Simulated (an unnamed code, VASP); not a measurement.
One calculation of Bi2Te5, two programs

```
Bi Te
1.0
     8.78393    0.00000    0.00000
     0.00000    8.78393    0.00000
     0.00000    0.00000    3.30600
Bi Te
2 5
Cartesian
  4.3920 0.0000 0.0000
  0.0000 4.3920 0.0000
  6.4909 6.4909 0.0000
  2.2930 2.2930 0.0000
  2.2930 6.4909 0.0000
  6.4909 2.2930 0.0000
  4.3920 4.3920 1.6530
```

Alike in both runs: functional PBE; k mesh 4 × 4 × 4; occupations gaussian, width 0.1 eV; no spin polarisation.

The unnamed code relaxed the structure, and its values are those at the end. VASP's run is a single point on that final structure, the one shown.

|  | VASP | unnamed code |
| --- | --- | --- |
| version | VASP 6.6.1 | unnamed code |
| potentials or method | VASP PAW PBE potentials, release 64 (Bi_d, Te) | scalar-relativistic, plane waves, PAW |
| plane-wave cutoff (eV) | 520 | 420 |
| valence electrons in the cell | 60 | 110 |

|  | VASP | unnamed code | unnamed code less VASP |
| --- | --- | --- | --- |
| gap on the k mesh at the Fermi level (eV) | none | none | - |
| pressure (GPa) | 0.1 | 0.1 | +0.04 |
| rms of the force components (eV/Å) | 0.005 | 0.003 | -0.0016 |

A gap of «none» marks a metal or a gap that the smearing closes. VASP's potentials hold 60 valence electrons a cell and the unnamed code's 110, so a difference there can come from the potentials and not from the codes.

The k mesh is coarse, so the values compare programs but aren't converged. Spin-orbit coupling is off throughout.

Run times:

|  | unnamed code | VASP |
| --- | --- | --- |
| wall time | 13 min | not given |
| run on | 1 thread | 1 core |
| processor | Arm Neoverse N1 | Intel Xeon 6975P-C (Granite Rapids) |
| launch command | `dft run input.yaml --threads 1 --pin off --max-ram 2560MiB --backend cpu --events-out ev --progress --plain --runs-dir out` | `mpirun -np 1 vasp_std > vasp.out` |

Each time is that of a single run on a shared host, so it is rough. The unnamed code's time covers its whole relaxation, of 19 steps. The unnamed code was a development build. These times show the scale of the cost.
